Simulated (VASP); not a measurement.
# Hf8H (Fm-3m) in VASP: single point with PBE

Aim: the single point of Hf8H with PBE.

All numbers are computed with VASP 6.6.1; they aren't measurements. Logs are shortened: lines on timing, memory, paths and dates and some standing lists are left out, and cuts for length are marked.

## Step 1: The cell of the first run

Symmetry: Fm-3m, No. 225, cubic system. Conventional cell: a = 8.986 Å, b = 8.986 Å, c = 8.986 Å, α = 90.00°, β = 90.00°, γ = 90.00°. Hf (site symmetry -43m) has 12 Hf at 3.18 Å and 4 H at 3.89 Å within 4.2 Å. Hf (site symmetry 4mm) has 1 H at 2.28 Å within 3.0 Å. Within 3.0 Å of H (site symmetry m-3m) lie 6 Hf at 2.28 Å.

## Step 2: Single point, PBE

INCAR

```
PREC = Accurate
ENCUT = 520
EDIFF = 1E-6
ISMEAR = 0
SIGMA = 0.1
LREAL = F
LASPH = T
NELM = 100
ALGO = Fast
ISIF = 2
LWAVE = F
LCHARG = T
GGA = PE
LELF = T
LVHAR = T
NBANDS = 50
```

KPOINTS

```
regular mesh
0
Gamma
  6 6 6
```

POSCAR

```
Hf8H
1.0
    0.0000000000      4.4929922566      4.4929922566
    4.4929922566      0.0000000000      4.4929922566
    4.4929922566      4.4929922566      0.0000000000
Hf H
8 1
Direct
    0.0000000000      0.0000000000      0.0000000000
   -0.0041014443     -0.0041014443      0.5041014443
   -0.0041014443      0.5041014443     -0.0041014443
   -0.0041014443      0.5041014443      0.5041014443
    0.5041014443     -0.0041014443     -0.0041014443
    0.5041014443     -0.0041014443      0.5041014443
    0.5041014443      0.5041014443     -0.0041014443
    0.5000000000      0.5000000000      0.5000000000
    0.2500000000      0.2500000000      0.2500000000
```

Potentials or basis: VASP PAW PBE potentials, release 64 (Hf_pv, H).

Started as:

```bash
> cat potpaw_PBE.64/Hf_pv/POTCAR potpaw_PBE.64/H/POTCAR > POTCAR
> mpirun -np 1 vasp_std > vasp.out
```

OUTCAR:

```text
PREC = Accurate
   ENCUT = 520
   EDIFF = 1E-6
   ISMEAR = 0
   LREAL = F
   LASPH = T
   NELM = 100
   ISIF = 2
   GGA = PE

 ion  position               nearest neighbor table
   1  0.000  0.000  0.000-   5 3.18   6 3.18   7 3.18   3 3.18   4 3.18   7 3.18   2 3.18   4 3.18
                             6 3.18   2 3.18   3 3.18   5 3.18
   2  0.996  0.996  0.504-   9 2.28   4 3.12   5 3.12   6 3.12   3 3.12   1 3.18   8 3.18   8 3.18
                             1 3.18   3 3.23   5 3.23   4 3.23   6 3.23
   3  0.996  0.504  0.996-   9 2.28   4 3.12   5 3.12   7 3.12   2 3.12   1 3.18   8 3.18   8 3.18
                             1 3.18   4 3.23   7 3.23   2 3.23   5 3.23
   4  0.996  0.504  0.504-   9 2.28   3 3.12   6 3.12   7 3.12   2 3.12   8 3.18   8 3.18   1 3.18
                             1 3.18   7 3.23   3 3.23   6 3.23   2 3.23
   5  0.504  0.996  0.996-   9 2.28   3 3.12   6 3.12   7 3.12   2 3.12   1 3.18   8 3.18   8 3.18
                             1 3.18   7 3.23   3 3.23   2 3.23   6 3.23
   6  0.504  0.996  0.504-   9 2.28   4 3.12   5 3.12   7 3.12   2 3.12   8 3.18   8 3.18   1 3.18
                             1 3.18   5 3.23   4 3.23   7 3.23   2 3.23
   7  0.504  0.504  0.996-   9 2.28   4 3.12   5 3.12   6 3.12   3 3.12   8 3.18   8 3.18   1 3.18
                             1 3.18   5 3.23   4 3.23   6 3.23   3 3.23
   8  0.500  0.500  0.500-   4 3.18   6 3.18   7 3.18   3 3.18   5 3.18   7 3.18   2 3.18   5 3.18
                             6 3.18   2 3.18   3 3.18   4 3.18
   9  0.250  0.250  0.250-   2 2.28   3 2.28   4 2.28   5 2.28   6 2.28   7 2.28

  LATTYP: Found a face centered cubic cell.
 ALAT       =     8.9859845132

  Lattice vectors:

 A1 = (   0.0000000000,   4.4929922566,   4.4929922566)
 A2 = (   4.4929922566,   0.0000000000,   4.4929922566)
 A3 = (   4.4929922566,   4.4929922566,   0.0000000000)

Analysis of symmetry for initial positions (statically):
=====================================================================
 Subroutine PRICEL returns:
 Original cell was already a primitive cell.

 Routine SETGRP: Setting up the symmetry group for a
 face centered cubic supercell.

 Subroutine GETGRP returns: Found 48 space group operations
 (whereof 24 operations were pure point group operations)
 out of a pool of 48 trial point group operations.

The static configuration has the point symmetry T_d .
 The point group associated with its full space group is O_h .

Analysis of symmetry for dynamics (positions and initial velocities):
=====================================================================
 Subroutine PRICEL returns:
 Original cell was already a primitive cell.

 Routine SETGRP: Setting up the symmetry group for a
 face centered cubic supercell.

 Subroutine GETGRP returns: Found 48 space group operations
 (whereof 24 operations were pure point group operations)
 out of a pool of 48 trial point group operations.

The dynamic configuration has the point symmetry T_d .
 The point group associated with its full space group is O_h .

 Subroutine INISYM returns: Found 48 space group operations
 (whereof 24 operations are pure point group operations),
 and found     1 'primitive' translations

----------------------------------------------------------------------------------------

                                     Primitive cell

  volume of cell :     181.3999

  direct lattice vectors                    reciprocal lattice vectors
     0.000000000  4.492992257  4.492992257    -0.111284412  0.111284412  0.111284412
     4.492992257  0.000000000  4.492992257     0.111284412 -0.111284412  0.111284412
     4.492992257  4.492992257  0.000000000     0.111284412  0.111284412 -0.111284412

  length of vectors
     6.354050585  6.354050585  6.354050585     0.192750255  0.192750255  0.192750255

  position of ions in fractional coordinates (direct lattice)
     0.000000000  0.000000000  0.000000000
     0.995898556  0.995898556  0.504101444
     0.995898556  0.504101444  0.995898556
     0.995898556  0.504101444  0.504101444
     0.504101444  0.995898556  0.995898556
     0.504101444  0.995898556  0.504101444
     0.504101444  0.504101444  0.995898556
     0.500000000  0.500000000  0.500000000
     0.250000000  0.250000000  0.250000000

  ion indices of the primitive-cell ions
   primitive index   ion index
                 1           1
                 2           2
                 3           3
                 4           4
                 5           5
                 6           6
                 7           7
                 8           8
                 9           9

----------------------------------------------------------------------------------------

 KPOINTS: regular mesh

Automatic generation of k-mesh.
 Grid dimensions read from file:
 generate k-points for:    6    6    6

 Generating k-lattice:

  Cartesian coordinates                     Fractional coordinates (reciprocal lattice)
    -0.018547402  0.018547402  0.018547402     0.166666667  0.000000000  0.000000000
     0.018547402 -0.018547402  0.018547402     0.000000000  0.166666667  0.000000000
     0.018547402  0.018547402 -0.018547402     0.000000000  0.000000000  0.166666667

  Length of vectors
     0.032125043  0.032125043  0.032125043

  Shift w.r.t. Gamma in fractional coordinates (k-lattice)
     0.000000000  0.000000000  0.000000000

 Subroutine IBZKPT returns following result:
 ===========================================

 Found     16 irreducible k-points:

 Following reciprocal coordinates:
            Coordinates               Weight
  0.000000  0.000000  0.000000      1.000000
  0.166667  0.000000  0.000000      8.000000
  0.333333  0.000000  0.000000      8.000000
  0.500000  0.000000  0.000000      4.000000
  0.166667  0.166667  0.000000      6.000000
  0.333333  0.166667  0.000000     24.000000
[... 8 lines left out ...]
 -0.333333  0.333333  0.166667     24.000000
 -0.333333  0.500000  0.166667     12.000000
   k-points           NKPTS =     16   k-points in BZ     NKDIM =     16   number of bands    NBANDS=     50
   number of dos      NEDOS =    301   number of ions     NIONS =      9
   total plane-waves  NPLWV = 110592
   dimension x,y,z NGX =    48 NGY =   48 NGZ =   48
   dimension x,y,z NGXF=    96 NGYF=   96 NGZF=   96
   ions per type =               8   1
   NGX,Y,Z   is equivalent  to a cutoff of  12.56, 12.56, 12.56 a.u.
   NGXF,Y,Z  is equivalent  to a cutoff of  25.12, 25.12, 25.12 a.u.
 SYSTEM =  unknown system
   PREC   = accura    normal or accurate (medium, high low for compatibility)
   ISTART =      0    job   : 0-new  1-cont  2-samecut
   ICHARG =      2    charge: 1-file 2-atom 10-const
   ISPIN  =      1    spin polarized calculation?
   LNONCOLLINEAR =      F non collinear calculations
   LSORBIT =      F    spin-orbit coupling
   LASPH  =      T    aspherical Exc in radial PAW
   ENCUT  =  520.0 eV  38.22 Ry    6.18 a.u.  11.81 11.81 11.81*2*pi/ulx,y,z
   NELM   =    100;   NELMIN=  2; NELMDL= -5     # of ELM steps
   EDIFF  = 0.1E-05   stopping-criterion for ELM
   LREAL  =      F    real-space projection
   EDIFFG = 0.1E-04   stopping-criterion for IOM
   NSW    =      0    number of steps for IOM
   IBRION =     -1    ionic relax: 0-MD 1-quasi-New 2-CG
   NFREE  =      0    steps in history (QN), initial steepest desc. (CG)
   ISIF   =      2    stress and relaxation
   ISYM   =      2    0-nonsym 1-usesym 2-fastsym
   POTIM  = 0.5000    time-step for ionic-motion
   TEBEG  =    0.0;   TEEND  =   0.0 temperature during run
   PSTRESS=    0.0 pullay stress
   NELECT =      81.0000    total number of electrons
   NUPDOWN=      -1.0000    fix difference up-down
   EMIN   =  10.00;   EMAX   =-10.00  energy-range for DOS
   EFERMI =   0.00;   METHOD = LEGACY
   ISMEAR =     0;   SIGMA  =   0.10  broadening in eV -4-tet -1-fermi 0-gaus
   EFERMI_NEDOS =   21; number of points for ismear=-14 and -15
   IALGO  =     68    algorithm
   IMIX   =      4    mixing-type and parameters
     AMIX     =   0.40;   BMIX     =  1.00
     AMIX_MAG =   1.60;   BMIX_MAG =  1.00
  volume/ion in A,a.u.               =      20.16       136.02
  Fermi-wavevector in a.u.,A,eV,Ry     =   1.251289  2.364593 21.302958  1.565723
  Thomas-Fermi vector in A             =   2.385243
   LORBIT       =      0    0 simple, 1 ext, 2 COOP (PROOUT), +10 PAW based schemes
   GGA     = PE    functional components
   LHFCALC =     F    Hartree Fock is set to
   AEXX    =    0.0000 exact exchange contribution
   IVDW    =     0    specifies the selected vdW correction
   LEPSILON=     F    determine dielectric tensor
   LRPA    =     F    only Hartree local field effects (RPA)
 non-spin polarized calculation
 RMM-DIIS sequential band-by-band and
 Gauss-broadening in eV      SIGMA  =   0.10
  energy-cutoff  :      520.00
  volume of cell :      181.40
 maximum number of plane-waves:      4910
   NGX = 23   NGY = 23   NGZ = 23

 number of electron      81.0000007 magnetization

 Free energy of the ion-electron system (eV)
  ---------------------------------------------------
  ext. energy  EPLUGINS =         0.00000000
  ---------------------------------------------------
  free energy    TOTEN  =       -82.81116694 eV

  energy without entropy =      -82.74876569  energy(sigma->0) =      -82.77996631

 E-fermi :   4.7708     XC(G=0): -11.2908

 val. band max:        4.7668650305   @ k =   0.5000   0.5000   0.0000
 cond. band min:       4.7783602858   @ k =  -0.3333   0.3333   0.1667
 fundamental gap:      0.0114952553
 Fermi energy:         4.7708242021

 k-point     1 :       0.0000    0.0000    0.0000
  band No.  band energies     occupation
      1     -26.1558      2.00000
      2     -26.0728      2.00000
      3     -26.0728      2.00000
      4     -26.0728      2.00000
      5     -26.0433      2.00000
      6     -26.0433      2.00000
[... 42 lines left out ...]
     49       6.1418      0.00000
     50       6.1430      0.00000
[... 793 lines left out ...]
     49       7.3578      0.00000
     50       7.4538      0.00000

------------------------ aborting loop because EDIFF is reached ----------------------------------------

  FORCE on cell =-STRESS in cart. coord.  units (eV):
  Direction    XX          YY          ZZ          XY          YZ          ZX
  --------------------------------------------------------------------------------------
  -------------------------------------------------------------------------------------
  Total       -0.4842808     -0.4842808     -0.4842808      0.0000000      0.0000000      0.0000000
  in kB       -4.2773109     -4.2773109     -4.2773109      0.0000000      0.0000000      0.0000000
  external PRESSURE =      -4.2773109 kB  Pullay stress =       0.0000000 kB

 VOLUME and BASIS-vectors are now :
 -----------------------------------------------------------------------------
  energy-cutoff  :      520.00
  volume of cell :      181.40
      direct lattice vectors                 reciprocal lattice vectors
     0.000000000  4.492992257  4.492992257    -0.111284412  0.111284412  0.111284412
     4.492992257  0.000000000  4.492992257     0.111284412 -0.111284412  0.111284412
     4.492992257  4.492992257  0.000000000     0.111284412  0.111284412 -0.111284412

 POSITION                                       TOTAL-FORCE (eV/Angst)
 -----------------------------------------------------------------------------------
      0.00000      0.00000      0.00000         0.000000      0.000000      0.000000
      6.73949      6.73949      8.94913         0.000000      0.000000     -0.017089
      6.73949      8.94913      6.73949         0.000000     -0.017089      0.000000
      4.52985      6.73949      6.73949         0.017089      0.000000      0.000000
      8.94913      6.73949      6.73949        -0.017089      0.000000      0.000000
      6.73949      4.52985      6.73949         0.000000      0.017089      0.000000
      6.73949      6.73949      4.52985         0.000000      0.000000      0.017089
      4.49299      4.49299      4.49299         0.000000      0.000000     -0.000000
      2.24650      2.24650      2.24650         0.000000      0.000000      0.000000
 -----------------------------------------------------------------------------------
    total drift:                               -0.000000      0.000000     -0.000000

  FREE ENERGIE OF THE ION-ELECTRON SYSTEM (eV)
  ---------------------------------------------------
  free  energy   TOTEN  =       -82.8111669396 eV

  energy  without entropy=      -82.7487656860  energy(sigma->0) =      -82.77996631
```

Run time: 3.1 min. Hardware: 1 thread of AMD EPYC 9R45 (Zen 5), shared host; peak memory 0.35 GiB.

What came out:

* Free energy: -82.8112 eV
* Pressure: -0.4 GPa
* Largest force: 0.017 eV/Å
* Band gap on the k mesh: zero (an odd number of electrons rules out a gap without spin polarisation)

Forces on the atoms (eV/Å):
```
Hf   0.000  0.000  0.000
Hf   0.000  0.000 -0.017
Hf   0.000 -0.017  0.000
Hf   0.017  0.000  0.000
Hf  -0.017  0.000  0.000
Hf   0.000  0.017  0.000
Hf   0.000  0.000  0.017
Hf   0.000  0.000  0.000
H    0.000  0.000  0.000
```

Caveat: spin-orbit coupling is left out, which moves the levels of the heavy elements.
